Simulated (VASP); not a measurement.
**SiSn5: single point with PBE**

Crystal: SiSn5.

```
Si Sn
1.0
     0.00000    4.38838    4.38838
     4.38838    0.00000    4.38838
     4.38838    4.38838    0.00000
Si Sn
1 5
Direct
  0.75000 0.75000 0.75000
  0.37553 0.37553 0.37553
  0.37553 0.37553 0.87341
  0.37553 0.87341 0.37553
  0.87341 0.37553 0.37553
  0.00000 0.00000 0.00000
```

The cell was generated, and may not be a known phase.

```
Program             : VASP 6.6.1
Task                : single point
Functional          : PBE
Potentials or basis : VASP PAW PBE potentials, release 64 (Si, Sn_d)
Cutoff              : 500 eV
k mesh              : 3 × 3 × 3
Occupations         : gaussian, width 0.2 eV
Spin                : no spin polarisation
```

```json
{"Pressure": "-0.3 GPa", "Largest force": "0.062 eV/Å", "Band gap on the k mesh": "zero (bands 37 and 38 overlap by 0.86 eV)"}
```

Forces on the atoms (eV/Å):
```
Si   0.000  0.000  0.000
Sn  -0.036 -0.036 -0.036
Sn   0.036  0.036 -0.036
Sn   0.036 -0.036  0.036
Sn  -0.036  0.036  0.036
Sn   0.000  0.000  0.000
```

Levels at points of the mesh, in eV from the Fermi level:
```csv
k point,band 33,band 34,band 35,band 36,band 37,band 38,band 39,band 40,band 41,band 42
"(0.00, 0.00, 0.00)",-3.27,-3.27,-3.27,-1.11,-1.11,-1.00,-1.00,-1.00,3.25,3.25
```

Run time: 44 s on 1 thread of Intel(R) Xeon(R) Processor (Emerald Rapids), on a shared host, peak memory 0.31 GiB.

Caveat: the k points lie up to 0.41 Å⁻¹ apart, too coarse for converged energies and pressures of a metal; spin-orbit coupling is left out, which moves the levels of the heavy elements.
